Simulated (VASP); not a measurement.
A run of VASP 6.6.1:

Contents of INCAR:

```
SYSTEM = Si16H4Cl5
PREC     = Accurate       ! precision mode
ENCUT    = 520            ! plane-wave cutoff, eV
EDIFF    = 1E-7           ! SCF threshold, eV
ISMEAR   = 0              ! smearing method
SIGMA    = 0.05           ! smearing width, eV
LREAL    = Auto         
LASPH    = .True.         ! aspherical terms in the spheres
NELM     = 150            ! most SCF steps
ALGO     = Normal         ! electronic algorithm
ISIF     = 2              ! what is computed and relaxed
LWAVE    = .False.        ! write WAVECAR
LCHARG   = .False.        ! write CHGCAR
ISPIN    = 2              ! spin polarisation
MAGMOM   = 0 0 0 0 0 0 0 0 0 0 0 0 0 0 0 0 0 0 0 0 1 0 0 0 0 ! initial moments
LORBIT   = 11             ! projections on sites
LDIPOL   = .True.       
IDIPOL   = 3            
DIPOL    = 0.5 0.5 0.476
GGA      = PE             ! functional
IVDW     = 12             ! dispersion correction
NBANDS   = 74             ! bands
```

The input KPOINTS:

```
regular mesh
0
Gamma
  3 3 1
  0 0 0
```

Contents of POSCAR:

```
Si16H4Cl5
1.0
    7.6671877233      0.0000000000      0.0000000000
   -3.8335938617      6.6399793440      0.0000000000
    0.0000000000      0.0000000000     25.4271453509
Si Cl H
16 5 4
Direct
    0.6666666667      0.3333333333      0.3962104224
    0.6666666667      0.8333333333      0.3962104224
    0.1666666667      0.3333333333      0.3962104224
    0.1666666667      0.8333333333      0.3962104224
    0.5000000000      0.5000000000      0.4269857635
    0.5000000000      0.0000000000      0.4269857635
    0.0000000000      0.5000000000      0.4269857635
    0.0000000000      0.0000000000      0.4269857635
    0.0001765903      0.5003531807      0.5180075190
    0.0001765903     -0.0001765903      0.5180075190
    0.5000000000      0.5000000000      0.5245932231
    0.4996468193     -0.0001765903      0.5180075190
    0.8411213213      0.6705606606      0.5520196108
    0.8333333333      0.1666666667      0.5491624605
    0.3294393394      0.6705606606      0.5520196108
    0.3294393394      0.1588786787      0.5520196108
    0.6681543097      0.3318456903      0.3146792457
    0.6681543097      0.8363086195      0.3146792457
    0.1636913805      0.3318456903      0.3146792457
    0.1666666667      0.8333333333      0.3148511773
    0.5000000000      0.5000000000      0.6335575743
    0.8976983926      0.6988491963      0.6086928383
    0.8333333333      0.1666666667      0.6080898921
    0.3011508037      0.6988491963      0.6086928383
    0.3011508037      0.1023016074      0.6086928383
```

Potentials or basis: VASP PAW PBE potentials, release 64 (Si, Cl, H).

Launch:

```sh
$ cat potpaw_PBE.64/Si/POTCAR potpaw_PBE.64/Cl/POTCAR potpaw_PBE.64/H/POTCAR > POTCAR
$ mpirun -np 1 vasp_std > vasp.out
```

Hardware: 1 thread of Oxide Virtual Turin-like Processor (shared host).

How long does it take, and how much memory?

Wall time 67 min on 1 thread of Oxide Virtual Turin-like Processor (shared host), peak memory 1.9 GiB. Counts: scf iterations 40, k points 3.
